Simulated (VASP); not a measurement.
A run of VASP 6.6.1 is set up as follows.

INCAR

```
  PREC = Accurate
  ENCUT = 500
  EDIFF = 1E-6
  ISMEAR = 0
  SIGMA = 0.1
  LREAL = False
  LASPH = True
  NELM = 120
  ALGO = Normal
  ISIF = 2
  LWAVE = False
  LCHARG = True
  GGA = PE
  LELF = True
  LVHAR = True
  NBANDS = 26
  GGA_COMPAT = False
```

File KPOINTS:

```
regular mesh
0
Gamma
  6 6 8
```

POSCAR

```
Ta2Rh
1.0
    4.0333288300      0.0000000000      0.0000000000
    0.0000000000      4.0333288300      0.0000000000
    0.0000000000      0.0000000000      2.6569806900
Ta Rh
2 1
Direct
    0.0000000000      0.5000000000      0.5000000000
    0.5000000000      0.0000000000      0.5000000000
    0.0000000000      0.0000000000      0.0000000000
```

Potentials or basis: VASP PAW PBE potentials, release 64 (Ta_pv, Rh_pv).

The run is started by

```console
$ cat potpaw_PBE.64/Ta_pv/POTCAR potpaw_PBE.64/Rh_pv/POTCAR > POTCAR
$ mpirun -np 1 vasp_std > vasp.out
```

(1) What does it give for the band gap on the k mesh?

(2) Estimate the pressure.

Answers

(1) zero (an odd number of electrons rules out a gap without spin polarisation).

(2) 106.6 GPa.

Caveat: the stress differs along the axes, from 102 to 116 GPa; spin-orbit coupling is left out, which moves the levels of the heavy elements.

The PBE single point behind this (3 atoms in its input) needed 24 s on one MPI rank of Intel Xeon 8481C. The host was shared with other jobs.
